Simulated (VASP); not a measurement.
Write the native input for VASP 6.6.1 that does the following.

| Item | Value |
| --- | --- |
| Task | single point |
| Functional | PBE |
| Dispersion | D3(BJ) |
| Potentials or basis | VASP PAW PBE potentials, release 64 (W_sv, Te) |
| Cutoff | 400 eV |
| k mesh | 9 × 9 × 1 |
| Occupations | gaussian, width 0.05 eV |
| Spin | no spin polarisation |
| Dipole correction | yes |
| Further INCAR settings | ALGO = Normal; EDIFF = 1e-06; NBANDS = 20; NELMDL = -8 |

The structure of Te2W lies in POSCAR:

```
Te2W
1.0
    3.5098388555      0.0000000000      0.0000000000
   -1.7549194278      3.0396096121      0.0000000000
    0.0000000000      0.0000000000     24.7964115328
W Te
1 2
Direct
    0.0000000000      0.0000000000      0.2550410520
    0.3333333333      0.6666666667      0.3286042319
    0.3333333333      0.6666666667      0.1814778721
```

The input as run:

INCAR

```
  PREC = Accurate
  ENCUT = 400
  EDIFF = 1E-6
  ISMEAR = 0
  SIGMA = 0.05
  LREAL = F
  LASPH = T
  NELM = 120
  ALGO = Normal
  ISIF = 2
  LWAVE = F
  LCHARG = F
  LDIPOL = T
  IDIPOL = 3
  DIPOL = 0.5 0.5 0.255
  GGA = PE
  IVDW = 12
  NBANDS = 20
  GGA_COMPAT = F
  NELMDL = -8
```

KPOINTS

```
Automatic mesh
0
Gamma
  9 9 1
```

Potentials or basis: VASP PAW PBE potentials, release 64 (W_sv, Te).

The run is started by

```sh
$ cat potpaw_PBE.64/W_sv/POTCAR potpaw_PBE.64/Te/POTCAR > POTCAR
$ mpirun -np 1 vasp_std > vasp.out
```

It gave:

| Quantity | Value |
| --- | --- |
| Largest force | 0.016 eV/Å |
| Band gap on the k mesh | 1.19 eV |
| Dispersion energy per atom | -0.389 eV |

Caveat: spin-orbit coupling is left out, which moves the levels of the heavy elements.

Wall time 70 s on 1 thread of Intel Xeon 8481C, on a shared host, peak memory 0.3 GiB.
